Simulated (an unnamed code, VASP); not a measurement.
**Y: VASP beside the unnamed code**

The input INCAR:

```
SYSTEM = Y
  PREC = Accurate
  ENCUT = 520
  EDIFF = 1E-6
  ISMEAR = -1
  SIGMA = 0.1
  LREAL = .False.
  LASPH = .True.
  NELM = 100
  ALGO = Normal
  ISIF = 2
  LWAVE = .False.
  LCHARG = .False.
  GGA = PE
  NBANDS = 18
```

KPOINTS

```
regular mesh
0
Gamma
  11 11 11
  0 0 0
```

File POSCAR:

```
Y
1.0
    0.0000000000      3.3469928178      3.3469928178
    3.3469928178      0.0000000000      3.3469928178
    3.3469928178      3.3469928178      0.0000000000
Y
2
Direct
   -0.1250000000     -0.1250000000     -0.1250000000
    0.1250000000      0.1250000000      0.1250000000
```

Input for the unnamed code:

```yaml
crystal:
  lattice:
    - [0.0, 3.3469928178, 3.3469928178]
    - [3.3469928178, 0.0, 3.3469928178]
    - [3.3469928178, 3.3469928178, 0.0]
  atoms:
    - { symbol: "Y", position: [-0.125, -0.125, -0.125] }
    - { symbol: "Y", position: [0.125, 0.125, 0.125] }
kpoints:
  mp_grid: { grid: [11, 11, 11] }
scf:
  occupations: { method: fermi_dirac, width: 0.1 }
hamiltonian:
  xc: pbe
  pseudopotentials: { kind: all_electron, lapw: { basis_error: 0.001 } }
output:
  forces: true
  stress: true
  eigenvalues: true
  populations: true
```

Change from the starting cell: volume scaled by 0.84, LAPW.

Alike in both runs: task single point; functional PBE; k mesh 11 × 11 × 11; occupations fermi-dirac, width 0.1 eV; no spin polarisation.

|  | VASP | unnamed code |
| --- | --- | --- |
| version | VASP 6.6.1 | unnamed code |
| potentials or method | VASP PAW PBE potentials, release 64 (Y_sv), cutoff 520 eV | all-electron LAPW, scalar-relativistic |

VASP gave:

```
pressure (GPa) : 2.4
```

Task: What did the unnamed code give for the same quantities?

Result: Pressure (GPa): 2.3.

The unnamed code ran all-electron here, and VASP with PAW potentials.

How long it took:

|  | VASP | unnamed code |
| --- | --- | --- |
| wall time | not given | 22 s |
| run on | 1 core | 1 thread |
| processor | virtual AMD Turin | Arm Neoverse V1 |
| launch command | `mpirun -np 1 vasp_std > vasp.out` | `dft run input.yaml --threads 1 --pin off --max-ram 2048MiB --backend cpu --events-out ev --progress --plain --runs-dir out` |

Each run was timed once on a host shared with other jobs, which can slow it. A time includes anything else that the run computed. The unnamed code was a development build.
